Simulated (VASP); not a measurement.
# Zn (P1) in VASP: further runs

Zn is run at these levels: PBEsol; tasks: single point.

Everything below comes from runs of VASP 6.6.1. Logs are shortened: lines on timing, memory, paths and dates and some standing lists are left out, and cuts for length are marked.

**1. The cell of the first run**

The typed cell holds 7 atoms: a = 5.435 Å, b = 5.435 Å, c = 5.435 Å, α = 109.47°, β = 109.47°, γ = 109.47°.

**2. Single point, PBEsol**

File INCAR:

```
PREC = Accurate
ENCUT = 400
EDIFF = 1E-6
ISMEAR = 0
SIGMA = 0.1
LREAL = False
LASPH = True
NELM = 120
ALGO = Normal
ISIF = 2
LWAVE = False
LCHARG = False
GGA = PS
NBANDS = 51
GGA_COMPAT = False
```

File KPOINTS:

```
Automatic mesh
0
Gamma
  2 2 2
```

File POSCAR:

```
Zn
1.0
   -3.1380800000      3.1380800000      3.1380800000
    3.1380800000     -3.1380800000      3.1380800000
    3.1380800000      3.1380800000     -3.1380800000
Zn
7
Direct
   -0.0005197446     -0.0000705846      0.1816392508
   -0.0675430518      0.4528848850     -0.0460442372
    0.0669237241      0.5246730485      0.5337355963
    0.5195632361      0.0678056327      0.0219466999
    0.4591226164     -0.0664422194      0.4664898600
    0.4758098901      0.5417344363      0.0088488821
    0.5466434890      0.4794148014      0.5000506679
```

Potentials or basis: VASP PAW PBE potentials, release 64 (Zn).

On the command line:

```bash
> cat potpaw_PBE.64/Zn/POTCAR > POTCAR
> mpirun -np 1 vasp_std > vasp.out
```

OUTCAR:

```text
PREC = Accurate
   ENCUT = 400
   EDIFF = 1E-6
   ISMEAR = 0
   LREAL = False
   LASPH = True
   NELM = 120
   ISIF = 2
   GGA = PS

 ion  position               nearest neighbor table
   1  0.999  1.000  0.182-   7 2.65   2 2.65   4 2.65   6 2.67   3 2.67   5 2.68
   2  0.932  0.453  0.954-   1 2.65   5 2.69   6 2.72   3 2.72   4 2.74   7 2.74   5 2.76   6 2.77
                             3 2.84
   3  0.067  0.525  0.534-   1 2.67   7 2.69   4 2.72   2 2.72   6 2.74   5 2.74   7 2.76   4 2.78
                             2 2.84
   4  0.520  0.068  0.022-   1 2.65   6 2.69   3 2.72   7 2.73   5 2.73   2 2.74   6 2.76   3 2.78
                             5 2.83
   5  0.459  0.934  0.466-   1 2.68   2 2.69   7 2.72   4 2.73   6 2.73   3 2.74   2 2.76   7 2.78
                             4 2.83
   6  0.476  0.542  0.009-   1 2.67   4 2.69   7 2.72   2 2.72   5 2.73   3 2.74   4 2.76   2 2.77
                             7 2.84
   7  0.547  0.479  0.500-   1 2.65   3 2.69   5 2.72   6 2.72   4 2.73   2 2.74   3 2.76   5 2.78
                             6 2.84

  LATTYP: Found a body centered cubic cell.
 ALAT       =     6.2761600000

  Lattice vectors:

 A1 = (  -3.1380800000,   3.1380800000,   3.1380800000)
 A2 = (   3.1380800000,  -3.1380800000,   3.1380800000)
 A3 = (   3.1380800000,   3.1380800000,  -3.1380800000)

Analysis of symmetry for initial positions (statically):
=====================================================================
 Subroutine PRICEL returns:
 Original cell was already a primitive cell.

 Routine SETGRP: Setting up the symmetry group for a
 body centered cubic supercell.

 Subroutine GETGRP returns: Found  1 space group operations
 (whereof  1 operations were pure point group operations)
 out of a pool of 48 trial point group operations.

The static configuration has the point symmetry C_1 .

Analysis of symmetry for dynamics (positions and initial velocities):
=====================================================================
 Subroutine PRICEL returns:
 Original cell was already a primitive cell.

 Routine SETGRP: Setting up the symmetry group for a
 body centered cubic supercell.

 Subroutine GETGRP returns: Found  1 space group operations
 (whereof  1 operations were pure point group operations)
 out of a pool of 48 trial point group operations.

The dynamic configuration has the point symmetry C_1 .

 Subroutine INISYM returns: Found  1 space group operations
 (whereof  1 operations are pure point group operations),
 and found     1 'primitive' translations

----------------------------------------------------------------------------------------

                                     Primitive cell

  volume of cell :     123.6095

  direct lattice vectors                    reciprocal lattice vectors
    -3.138080000  3.138080000  3.138080000     0.000000000  0.159333095  0.159333095
     3.138080000 -3.138080000  3.138080000     0.159333095  0.000000000  0.159333095
     3.138080000  3.138080000 -3.138080000     0.159333095  0.159333095  0.000000000

  length of vectors
     5.435313998  5.435313998  5.435313998     0.225331024  0.225331024  0.225331024

  position of ions in fractional coordinates (direct lattice)
     0.999480255  0.999929415  0.181639251
     0.932456948  0.452884885  0.953955763
     0.066923724  0.524673048  0.533735596
     0.519563236  0.067805633  0.021946700
     0.459122616  0.933557781  0.466489860
     0.475809890  0.541734436  0.008848882
     0.546643489  0.479414801  0.500050668

  ion indices of the primitive-cell ions
   primitive index   ion index
                 1           1
                 2           2
                 3           3
                 4           4
                 5           5
                 6           6
                 7           7

----------------------------------------------------------------------------------------

 KPOINTS: Automatic mesh

Automatic generation of k-mesh.
 Grid dimensions read from file:
 generate k-points for:    2    2    2

 Generating k-lattice:

  Cartesian coordinates                     Fractional coordinates (reciprocal lattice)
     0.000000000  0.079666548  0.079666548     0.500000000  0.000000000  0.000000000
     0.079666548  0.000000000  0.079666548     0.000000000  0.500000000  0.000000000
     0.079666548  0.079666548  0.000000000     0.000000000  0.000000000  0.500000000

  Length of vectors
     0.112665512  0.112665512  0.112665512

  Shift w.r.t. Gamma in fractional coordinates (k-lattice)
     0.000000000  0.000000000  0.000000000

 Subroutine IBZKPT returns following result:
 ===========================================

 Found      8 irreducible k-points:

 Following reciprocal coordinates:
            Coordinates               Weight
  0.000000  0.000000  0.000000      1.000000
  0.500000  0.000000  0.000000      1.000000
  0.000000  0.500000  0.000000      1.000000
  0.000000  0.000000  0.500000      1.000000
  0.500000  0.000000  0.500000      1.000000
  0.500000  0.500000  0.000000      1.000000
  0.000000  0.500000  0.500000      1.000000
  0.500000  0.500000  0.500000      1.000000
   k-points           NKPTS =      8   k-points in BZ     NKDIM =      8   number of bands    NBANDS=     51
   number of dos      NEDOS =    301   number of ions     NIONS =      7
   total plane-waves  NPLWV =  46656
   dimension x,y,z NGX =    36 NGY =   36 NGZ =   36
   dimension x,y,z NGXF=    72 NGYF=   72 NGZF=   72
   ions per type =               7
   NGX,Y,Z   is equivalent  to a cutoff of  11.01, 11.01, 11.01 a.u.
   NGXF,Y,Z  is equivalent  to a cutoff of  22.02, 22.02, 22.02 a.u.
 SYSTEM =  unknown system
   PREC   = accura    normal or accurate (medium, high low for compatibility)
   ISTART =      0    job   : 0-new  1-cont  2-samecut
   ICHARG =      2    charge: 1-file 2-atom 10-const
   ISPIN  =      1    spin polarized calculation?
   LNONCOLLINEAR =      F non collinear calculations
   LSORBIT =      F    spin-orbit coupling
   LASPH  =      T    aspherical Exc in radial PAW
   ENCUT  =  400.0 eV  29.40 Ry    5.42 a.u.   8.86  8.86  8.86*2*pi/ulx,y,z
   NELM   =    120;   NELMIN=  2; NELMDL= -5     # of ELM steps
   EDIFF  = 0.1E-05   stopping-criterion for ELM
   LREAL  =      F    real-space projection
   EDIFFG = 0.1E-04   stopping-criterion for IOM
   NSW    =      0    number of steps for IOM
   IBRION =     -1    ionic relax: 0-MD 1-quasi-New 2-CG
   NFREE  =      0    steps in history (QN), initial steepest desc. (CG)
   ISIF   =      2    stress and relaxation
   ISYM   =      2    0-nonsym 1-usesym 2-fastsym
   POTIM  = 0.5000    time-step for ionic-motion
   TEBEG  =    0.0;   TEEND  =   0.0 temperature during run
   PSTRESS=    0.0 pullay stress
   NELECT =      84.0000    total number of electrons
   NUPDOWN=      -1.0000    fix difference up-down
   EMIN   =  10.00;   EMAX   =-10.00  energy-range for DOS
   EFERMI =   0.00;   METHOD = LEGACY
   ISMEAR =     0;   SIGMA  =   0.10  broadening in eV -4-tet -1-fermi 0-gaus
   EFERMI_NEDOS =   21; number of points for ismear=-14 and -15
   IALGO  =     38    algorithm
   IMIX   =      4    mixing-type and parameters
     AMIX     =   0.40;   BMIX     =  1.00
     AMIX_MAG =   1.60;   BMIX_MAG =  1.00
  volume/ion in A,a.u.               =      17.66       119.17
  Fermi-wavevector in a.u.,A,eV,Ry     =   1.439298  2.719878 28.185522  2.071577
  Thomas-Fermi vector in A             =   2.558169
   LORBIT       =      0    0 simple, 1 ext, 2 COOP (PROOUT), +10 PAW based schemes
   GGA     = PS    functional components
   LHFCALC =     F    Hartree Fock is set to
   AEXX    =    0.0000 exact exchange contribution
   IVDW    =     0    specifies the selected vdW correction
   LEPSILON=     F    determine dielectric tensor
   LRPA    =     F    only Hartree local field effects (RPA)
 non-spin polarized calculation
 Gauss-broadening in eV      SIGMA  =   0.10
  energy-cutoff  :      400.00
  volume of cell :      123.61
 maximum number of plane-waves:      2250
 NGX is ok and might be reduce to    36

 number of electron      83.9999986 magnetization

 Free energy of the ion-electron system (eV)
  ---------------------------------------------------
  ext. energy  EPLUGINS =         0.00000000
  ---------------------------------------------------
  free energy    TOTEN  =       -10.59084890 eV

  energy without entropy =      -10.54886801  energy(sigma->0) =      -10.56985846

 E-fermi :   1.8771     XC(G=0): -10.8313

 val. band max:        1.8752364586   @ k =   0.5000   0.5000   0.0000
 cond. band min:       1.8776304470   @ k =   0.0000   0.0000   0.5000
 fundamental gap:      0.0023939885
 Fermi energy:         1.8770744381

 k-point     1 :       0.0000    0.0000    0.0000
  band No.  band energies     occupation
      1      -7.6547      2.00000
      2      -6.1601      2.00000
      3      -6.1591      2.00000
      4      -6.0886      2.00000
      5      -6.0872      2.00000
      6      -6.0582      2.00000
[... 43 lines left out ...]
     50       8.0201      0.00000
     51       8.3050      0.00000

 k-point     2 :       0.5000    0.0000    0.0000
  band No.  band energies     occupation
      1      -6.4243      2.00000
      2      -6.1001      2.00000
      3      -6.0427      2.00000
      4      -5.9699      2.00000
      5      -5.9038      2.00000
      6      -5.8909      2.00000
[... 43 lines left out ...]
     50       7.1107      0.00000
     51       7.4704      0.00000

 k-point     3 :       0.0000    0.5000    0.0000
  band No.  band energies     occupation
      1      -6.4222      2.00000
      2      -6.1000      2.00000
      3      -6.0413      2.00000
      4      -5.9698      2.00000
      5      -5.9035      2.00000
      6      -5.8912      2.00000
[... 259 lines left out ...]
     50       6.7235      0.00000
     51       7.6829      0.00000

 k-point     8 :       0.5000    0.5000    0.5000
  band No.  band energies     occupation
      1      -6.0248      2.00000
      2      -5.9298      2.00000
      3      -5.9286      2.00000
      4      -5.8568      2.00000
      5      -5.8550      2.00000
      6      -5.8358      2.00000
[... 43 lines left out ...]
     50      11.1861      0.00000
     51      11.1988      0.00000

------------------------ aborting loop because EDIFF is reached ----------------------------------------

  FORCE on cell =-STRESS in cart. coord.  units (eV):
  Direction    XX          YY          ZZ          XY          YZ          ZX
  --------------------------------------------------------------------------------------
  -------------------------------------------------------------------------------------
  Total       -5.5603954     -5.6604812     -5.6447113     -0.4981600      0.4146143      0.4482984
  in kB      -72.0716120    -73.3688837    -73.1644807     -6.4569504      5.3740636      5.8106638
  external PRESSURE =     -72.8683255 kB  Pullay stress =       0.0000000 kB

 VOLUME and BASIS-vectors are now :
 -----------------------------------------------------------------------------
  energy-cutoff  :      400.00
  volume of cell :      123.61
      direct lattice vectors                 reciprocal lattice vectors
    -3.138080000  3.138080000  3.138080000     0.000000000  0.159333095  0.159333095
     3.138080000 -3.138080000  3.138080000     0.159333095  0.000000000  0.159333095
     3.138080000  3.138080000 -3.138080000     0.159333095  0.159333095  0.000000000

 POSITION                                       TOTAL-FORCE (eV/Angst)
 -----------------------------------------------------------------------------------
      0.57141      0.56859      5.70431        -0.003306     -0.001590      0.002798
      1.48865      4.49853      1.35372        -0.002801      0.006363     -0.000607
      3.11136      0.23845      0.18157         0.003316     -0.004003     -0.000674
     -1.34878      1.48652      1.77434        -0.003492     -0.003103     -0.003989
      2.95270     -0.02493      2.90646         0.002970      0.000956      0.001167
      0.23464     -0.17911      3.16537        -0.002741     -0.002971     -0.002522
      1.35823      1.78017      1.65065         0.006053      0.004348      0.003826
 -----------------------------------------------------------------------------------
    total drift:                                0.002334      0.000981     -0.001807

  FREE ENERGIE OF THE ION-ELECTRON SYSTEM (eV)
  ---------------------------------------------------
  free  energy   TOTEN  =       -10.5908489031 eV

  energy  without entropy=      -10.5488680126  energy(sigma->0) =      -10.56985846
```

Run time: 60 s. Hardware: 1 thread of Intel Xeon (Emerald Rapids), shared host; peak memory 0.19 GiB.

What came out:

* Free energy: -10.5908 eV
* Pressure: -7.3 GPa
* Largest force: 0.008 eV/Å
* Band gap on the k mesh: zero (bands 42 and 43 overlap by 3.17 eV)

Forces on the atoms (eV/Å):
```
Zn  -0.003 -0.002  0.003
Zn  -0.003  0.006 -0.001
Zn   0.003 -0.004 -0.001
Zn  -0.003 -0.003 -0.004
Zn   0.003  0.001  0.001
Zn  -0.003 -0.003 -0.003
Zn   0.006  0.004  0.004
```

Levels at points of the mesh, in eV from the Fermi level:
| k point | band 39 | band 40 | band 41 | band 42 | band 43 | band 44 |
| --- | --- | --- | --- | --- | --- | --- |
| (0.00, 0.00, 0.00) | -2.00 | -1.69 | -1.47 | -1.46 | -0.76 | -0.75 |
| (0.50, 0.00, 0.00) | -3.24 | -2.80 | -2.21 | -0.01 | 1.06 | 1.30 |
| (0.00, 0.50, 0.00) | -3.23 | -2.81 | -2.20 | -0.01 | 1.06 | 1.31 |
| (0.00, 0.00, 0.50) | -3.20 | -2.76 | -2.20 | 0.00 | 0.62 | 1.65 |
| (0.50, 0.00, 0.50) | -3.19 | -2.76 | -2.19 | 0.01 | 0.63 | 1.64 |
| (0.50, 0.50, 0.00) | -3.25 | -2.79 | -2.20 | 0.00 | 1.05 | 1.31 |
| (0.00, 0.50, 0.50) | -3.20 | -2.75 | -2.20 | 0.01 | 0.63 | 1.64 |
| (0.50, 0.50, 0.50) | -5.11 | -4.96 | -3.06 | 2.41 | 2.44 | 2.46 |

Caveat: the k points lie up to 0.71 Å⁻¹ apart, too coarse for converged energies and pressures of a metal; the PAW data sets were made with another functional, which shifts forces and pressure a little.

**3. Single point, PBEsol**

File INCAR:

```
PREC = Accurate ; ENCUT = 400
EDIFF = 1E-6 ; ISMEAR = 0
SIGMA = 0.1 ; LREAL = False
LASPH = True ; NELM = 120
ALGO = Normal ; ISIF = 2
LWAVE = False ; LCHARG = False
GGA = PS ; NBANDS = 51
GGA_COMPAT = False
```

File KPOINTS:

```
regular mesh
0
Gamma
  2 2 2
```

File POSCAR:

```
Zn
1.0
   -3.1380800000      3.1380800000      3.1380800000
    3.1380800000     -3.1380800000      3.1380800000
    3.1380800000      3.1380800000     -3.1380800000
Zn
7
Direct
   -0.0028941263     -0.0131586830      0.0377711849
   -0.0725870596      0.4395990542     -0.0398450645
    0.0692098353      0.5377303957      0.5471488936
    0.5337236463      0.0830511013      0.0440640455
    0.4497278591     -0.0711905050      0.4663435923
    0.4878267922      0.5577247871      0.0200990733
    0.5349930531      0.4662440091      0.5077515551
```

Potentials or basis: VASP PAW PBE potentials, release 64 (Zn).

On the command line:

```bash
> cat potpaw_PBE.64/Zn/POTCAR > POTCAR
> mpirun -np 1 vasp_std > vasp.out
```

Run time: 56 s. Hardware: 1 thread of Intel Xeon (Emerald Rapids), shared host; peak memory 0.2 GiB.

The run converged. Its results:

* Free energy: -10.6504 eV
* Pressure: -7.4 GPa
* Largest force: 0.104 eV/Å
* Band gap on the k mesh: zero (bands 42 and 43 overlap by 3.24 eV)

Forces in eV/Å, atoms in the order of the input:
```
Zn  -0.070 -0.051  0.057
Zn   0.001  0.013 -0.010
Zn   0.016  0.000 -0.003
Zn   0.013  0.018 -0.012
Zn   0.010  0.000 -0.016
Zn   0.012  0.002 -0.005
Zn   0.019  0.018 -0.012
```

Stress tensor (GPa, compression positive):
```
-7.42 -0.69  1.57
-0.69 -8.54  1.01
 1.57  1.01 -6.32
```

Levels at points of the mesh, in eV from the Fermi level:
```csv
k point,band 39,band 40,band 41,band 42,band 43,band 44
"(0.00, 0.00, 0.00)",-2.26,-0.98,-0.92,-0.83,-0.75,-0.71
"(0.50, 0.00, 0.00)",-3.12,-2.66,-2.24,0.21,0.92,1.39
"(0.00, 0.50, 0.00)",-3.16,-2.65,-2.27,0.24,0.94,1.46
"(0.00, 0.00, 0.50)",-3.23,-2.54,-2.12,0.02,1.02,1.30
"(0.50, 0.00, 0.50)",-3.20,-2.55,-2.14,-0.14,0.86,1.49
"(0.50, 0.50, 0.00)",-3.16,-2.63,-2.25,0.25,0.87,1.41
"(0.00, 0.50, 0.50)",-3.19,-2.56,-2.09,-0.02,1.01,1.35
"(0.50, 0.50, 0.50)",-5.04,-4.90,-3.00,2.49,2.67,2.70
```

Caveat: the k points lie up to 0.71 Å⁻¹ apart, too coarse for converged energies and pressures of a metal; the PAW data sets were made with another functional, which shifts forces and pressure a little.

The gap in the log of VASP goes by the Fermi energy; the results here count the filled bands.